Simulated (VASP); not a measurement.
Ti32CuO64 (a cell with a defect): single point with PBE

Ti32CuO64 (a cell with a defect):

```xyz
97
Lattice="0.0000 9.2871 5.9274 9.2871 0.0000 5.9274 9.2871 9.2871 0.0000" Properties=species:S:1:pos:R:3 pbc="T T T"
Ti    2.1956    2.3476    0.0024
Ti    2.3309    2.2032    2.9230
Ti    4.5606    4.5918    1.4518
Ti    4.7216    4.5746    4.4721
Ti    6.9786    6.8094   -0.0157
Ti    6.9453    6.8817    2.9755
Ti    9.1706    9.1823    1.4831
Ti    9.3014    9.3972    4.4456
Ti    6.9921    2.4029    2.9748
Ti    7.0021    2.1641    5.8783
Ti    9.2151    4.7087    4.4732
Ti    9.1263    4.5597    7.4141
Ti   11.6062    7.0872    2.9245
Ti   11.4619    6.8508    5.8989
Ti   13.9235    9.1832    4.4473
Ti   14.1644    9.1937    7.4729
Ti    2.3947    6.8466    2.9335
Ti    2.4533    6.9409    5.9266
Ti    4.4922    9.3873    4.4451
Ti    4.7641    9.3918    7.4105
Ti    6.9084   11.6055    3.0292
Ti    6.9586   11.7651    5.9110
Ti    9.4293   13.9241    4.3940
Ti    9.3781   13.9847    7.3796
Ti    6.9311    7.1190    5.8762
Ti    7.0174    6.9634    8.9594
Ti    9.0503    9.3712    7.4706
Ti    9.4419    9.1866   10.3718
Ti   11.7613   11.7222    5.9020
Ti   11.5358   11.7220    8.8616
Ti   14.0905   14.0145    7.4148
Ti   13.7905   13.9330   10.3233
O     3.2206    3.2262    1.4848
O     7.8695    7.8554    4.4430
O     3.7327    0.9016    2.9682
O     3.7417    5.5277    2.9777
O     5.5595    3.7394    2.9550
O     0.9018    3.7464    2.9515
O     1.4129    1.4234    1.4786
O     6.0577    6.0559    4.4570
O     7.8594    7.8579    1.4877
O    12.5141   12.5491    4.4132
O     8.3737    5.5471    2.9561
O     8.3791   10.1841    2.9578
O    10.2016    8.3875    2.9681
O     5.6020    8.3968    3.0241
O     6.0323    6.0688    1.4961
O    10.7004   10.7222    4.4539
O     7.8746    3.2283    4.4582
O    12.6437    7.7620    7.4411
O     8.3850    0.8874    5.9378
O     8.3839    5.5565    5.9294
O    10.1835    3.7427    5.9205
O     5.5477    3.7279    5.9304
O     6.0622    1.4301    4.4423
O    10.7051    6.0685    7.4192
O    12.5190    7.8537    4.4551
O    17.1466   12.5155    7.4062
O    13.0101    5.5148    5.9167
O    13.0505   10.2395    5.8861
O    14.8629    8.3876    5.9114
O    10.1673    8.3340    5.8852
O    10.7058    6.0261    4.4122
O    15.3778   10.6870    7.4138
O     3.2226    7.8846    4.4419
O     7.8982   12.5062    7.4239
O     3.7512    5.5455    5.9201
O     3.7354   10.2049    5.9490
O     5.5462    8.3992    5.9380
O     0.9098    8.3701    5.9487
O     1.4222    6.0658    4.4552
O     6.0737   10.7143    7.4151
O     7.8780   12.5172    4.4355
O    12.5198   17.1537    7.4059
O     8.3575   10.1881    5.9122
O     8.3726   14.8203    5.9476
O    10.2085   13.0579    5.9170
O     5.5615   13.0423    5.9481
O     6.0585   10.7389    4.4642
O    10.7138   15.3485    7.4137
O     7.8423    7.8842    7.4141
O    12.5114   12.5076   10.3822
O     8.3805    5.5519    8.8949
O     8.3321   10.1773    8.9495
O    10.1602    8.3925    8.8665
O     5.5523    8.3886    8.8854
O     6.0716    6.0567    7.4074
O    10.7093   10.6904   10.3704
O    12.5143   12.5090    7.4208
O    17.1598   17.1223   10.3895
O    13.0603   10.1809    8.8666
O    13.0327   14.8297    8.8812
O    14.8386   13.0198    8.8944
O    10.1902   13.0445    8.9052
O    10.5811   10.8113    7.4398
O    15.3422   15.3420   10.3646
Cu   11.6074    9.2825    6.9164
```

```
Program                : VASP 6.6.1
Task                   : single point
Functional             : PBE
Potentials or basis    : VASP PAW PBE potentials, release 64 (Ti_sv, O, Cu)
Cutoff                 : 520 eV
k mesh                 : 1 × 1 × 1
Occupations            : fermi-dirac, width 0.01 eV
Spin                   : collinear spin
Fixed moment           : 1 μB
Dipole correction      : no
Further INCAR settings : LREAL = Auto; ALGO = Normal; EDIFF = 1e-06; NBANDS = 448
```

```yaml
Pressure: 4.5 GPa
Largest_force: 0.098 eV/Å
Net_moment: 1.00 μB per cell
Site_moments: Ti +0.04, +0.03, +0.02 (each value once); O -0.00; Cu -0.00 μB
Valence_electrons_inside_the_program's_atomic_spheres: Ti 10.23, 10.24, 10.25, 10.22, 10.26, 10.27, 10.28, 10.30 (each value once); O 5.07, 5.06, 5.08, 5.05, 5.09 (each value once); Cu 10.12
```

Forces on the atoms (eV/Å):
```
Ti   0.027 -0.004 -0.016
Ti   0.015  0.036  0.041
Ti   0.013  0.035  0.032
Ti  -0.006  0.032 -0.014
Ti  -0.011  0.028  0.045
Ti  -0.002  0.040  0.002
Ti   0.045  0.046  0.011
Ti  -0.010 -0.054  0.009
Ti   0.002 -0.035  0.002
Ti  -0.030  0.072  0.059
Ti  -0.011 -0.029 -0.042
Ti   0.042  0.009 -0.004
Ti  -0.001 -0.046  0.014
Ti   0.038  0.009 -0.002
Ti   0.010  0.043 -0.006
Ti  -0.057  0.009 -0.039
Ti  -0.023  0.062  0.051
Ti  -0.014 -0.003 -0.003
Ti   0.046 -0.016  0.021
Ti  -0.055 -0.050 -0.009
Ti   0.036 -0.003 -0.054
Ti   0.014 -0.033  0.040
Ti  -0.052  0.001  0.027
Ti  -0.004 -0.019  0.028
Ti   0.001 -0.044  0.040
Ti  -0.035  0.015 -0.055
Ti   0.068  0.001 -0.045
Ti  -0.057  0.022  0.005
Ti  -0.039  0.007 -0.001
Ti   0.035 -0.058  0.030
Ti  -0.058 -0.026 -0.015
Ti   0.045  0.000  0.005
O   -0.006 -0.002  0.003
O    0.033  0.032 -0.025
O   -0.001  0.001  0.005
O    0.009 -0.006  0.013
O    0.007 -0.008 -0.011
O    0.039 -0.046 -0.029
O   -0.058 -0.065 -0.003
O   -0.021 -0.023  0.021
O   -0.008 -0.010 -0.007
O    0.011  0.029 -0.044
O    0.000 -0.002 -0.013
O   -0.030  0.025 -0.018
O   -0.015  0.008  0.001
O    0.030 -0.034  0.059
O   -0.036 -0.032  0.002
O   -0.003  0.004  0.017
O    0.030  0.037  0.011
O    0.035 -0.015 -0.001
O    0.027 -0.024 -0.016
O   -0.037  0.049  0.012
O   -0.013  0.014 -0.002
O    0.034 -0.037  0.010
O   -0.035 -0.035 -0.029
O   -0.064 -0.068  0.017
O    0.004 -0.003  0.020
O   -0.020 -0.020 -0.002
O   -0.028  0.034  0.004
O    0.032  0.021 -0.014
O    0.035 -0.040  0.001
O   -0.035 -0.023 -0.018
O   -0.019 -0.038 -0.045
O   -0.013 -0.002  0.011
O    0.012  0.011 -0.012
O    0.041  0.032  0.000
O   -0.006  0.000  0.004
O   -0.031  0.030  0.023
O    0.002 -0.003 -0.019
O    0.039 -0.042  0.029
O    0.006  0.010  0.016
O    0.030  0.034 -0.007
O    0.046  0.047 -0.014
O    0.042  0.042 -0.009
O   -0.030  0.032  0.002
O    0.013 -0.019 -0.013
O    0.027 -0.032  0.004
O   -0.003 -0.001 -0.024
O   -0.037 -0.049  0.027
O    0.003 -0.002 -0.007
O   -0.002 -0.004  0.007
O   -0.002 -0.006  0.011
O   -0.009  0.014  0.009
O   -0.033  0.032  0.058
O    0.053 -0.046 -0.043
O    0.039 -0.035 -0.010
O    0.041  0.037 -0.006
O   -0.015 -0.020 -0.016
O    0.053  0.053  0.019
O    0.042  0.048  0.026
O   -0.056  0.051 -0.040
O   -0.036  0.036 -0.031
O    0.004 -0.008  0.015
O   -0.012  0.010  0.014
O   -0.040  0.013 -0.001
O   -0.047 -0.044 -0.021
Cu   0.008  0.011 -0.081
```

Stress tensor (GPa, compression positive):
```
4.64 0.08 0.00
0.08 4.85 0.00
0.00 0.00 4.14
```

Run time: 14 min on 4 MPI ranks on AMD EPYC 7R13 Processor (Zen 3), on a shared host, peak memory 0.6 GiB a rank.

Caveat: the k points lie up to 0.71 Å⁻¹ apart; the total moment is fixed, so each spin has its own Fermi level and the state may be an excited one.
